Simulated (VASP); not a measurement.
A run of VASP 6.6.1 is set up as follows.

The input POSCAR:

```
ScTl2Co3
1.0
    5.3292859784     -0.0025448919      0.0000000000
   -2.6668469302      4.6140245954      0.0000000000
    0.0000000000      0.0000000000      4.1224730488
Sc Co Tl
1 3 2
Direct
    0.0000000000      0.0000000000      0.0000000000
    0.5000000000      0.0000000000      0.5000000000
    0.5000000000      0.5000000000      0.5000000000
    0.0000000000      0.5000000000      0.5000000000
    0.3333629192      0.6666370808      0.0000000000
    0.6666370808      0.3333629192      0.0000000000
```

File INCAR.step1:

```
  ALGO = Normal
  EDIFF = 1E-4
  ENCUT = 520
  GGA = PE
  ISMEAR = -1
  ISYM = 0
  LASPH = True
  LCHARG = False
  LREAL = False
  LWAVE = True
  NBANDS = 41
  NELM = 80
  PREC = Accurate
  SIGMA = 0.042
```

The input INCAR.step2:

```
  ALGO = Normal
  EDIFF = 1E-6
  ENCUT = 520
  ISIF = 2
  ISMEAR = -1
  ISTART = 1
  ISYM = 0
  LASPH = True
  LCHARG = False
  LMIXTAU = True
  LREAL = False
  LWAVE = False
  METAGGA = R2SCAN
  NBANDS = 41
  NELM = 80
  PREC = Accurate
  SIGMA = 0.042
```

The input KPOINTS:

```
Automatic mesh
0
Gamma
  4 4 5
  0.5 0.5 0.5
```

Potentials or basis: VASP PAW PBE potentials, release 64 (Sc_sv, Co, Tl_d).

Run with:

```console
$ cat potpaw_PBE.64/Sc_sv/POTCAR potpaw_PBE.64/Co/POTCAR potpaw_PBE.64/Tl_d/POTCAR > POTCAR
$ cp INCAR.step1 INCAR
$ mpirun -np 1 vasp_std > vasp.out
$ cp INCAR.step2 INCAR
$ mpirun -np 1 vasp_std > vasp.out
```

Q: Estimate the pressure.

A: 0.4 GPa.

Q: Predict the band gap on the k mesh.

A: Zero (bands 32 and 33 overlap by 0.41 eV).

Caveat: the PAW data sets were made with another functional, which shifts forces and pressure a little; spin-orbit coupling is left out, which moves the levels of the heavy elements; the run has no spin polarisation. Spin polarisation is off, so any magnetic state and its effect on volume and gap are missing.

The r2SCAN single point behind this (6 atoms in its input) took 24 min of wall time on one MPI rank of Intel Xeon 8259CL. The host was shared, so the time is rough.
